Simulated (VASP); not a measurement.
Set up this calculation in VASP 6.6.1, as the native input.

| Item | Value |
| --- | --- |
| Task | single point |
| Functional | PBE |
| Potentials or basis | VASP PAW PBE potentials, release 64 (Zr_sv, Sc_sv, F) |
| Cutoff | 600 eV |
| k mesh | 6 × 6 × 2 |
| Occupations | gaussian, width 0.2 eV |
| Spin | no spin polarisation |
| Dipole correction | no |
| Further INCAR settings | ALGO = Normal; EDIFF = 1e-06; NBANDS = 37 |

The structure of Zr2ScF3 lies in POSCAR:

```
Zr2ScF3
1.0
    3.4264941346      0.0000000000      0.0000000000
   -1.7132470673      2.9674309665      0.0000000000
    0.0000000000      0.0000000000     10.7067151041
Zr Sc F
2 1 3
Direct
    0.6666666667      0.3333333333      0.3235877994
    0.3333333333      0.6666666667      0.1031488623
    0.3333333333      0.6666666667      0.6306663099
    0.0000000000      0.0000000000      0.5919063963
    0.6666666667      0.3333333333      0.7254219474
    0.0000000000      0.0000000000     -0.0127313152
```

The input as run:

INCAR

```
PREC = Accurate
ENCUT = 600
EDIFF = 1E-6
ISMEAR = 0
SIGMA = 0.2
LREAL = F
LASPH = T
NELM = 120
ALGO = Normal
ISIF = 2
LWAVE = F
LCHARG = T
GGA = PE
LELF = T
LVHAR = T
NBANDS = 37
GGA_COMPAT = F
```

KPOINTS

```
regular mesh
0
Gamma
  6 6 2
```

Potentials or basis: VASP PAW PBE potentials, release 64 (Zr_sv, Sc_sv, F).

Run with:

```sh
$ cat potpaw_PBE.64/Zr_sv/POTCAR potpaw_PBE.64/Sc_sv/POTCAR potpaw_PBE.64/F/POTCAR > POTCAR
$ mpirun -np 1 vasp_std > vasp.out
```

Results of the run:

```
Pressure               : 0.3 GPa
Largest force          : 0.052 eV/Å
Band gap on the k mesh : zero (bands 28 and 29 overlap by 0.60 eV)
```

Wall time 2.3 min on 1 thread of Intel Xeon 8481C, on a shared host, peak memory 0.28 GiB.
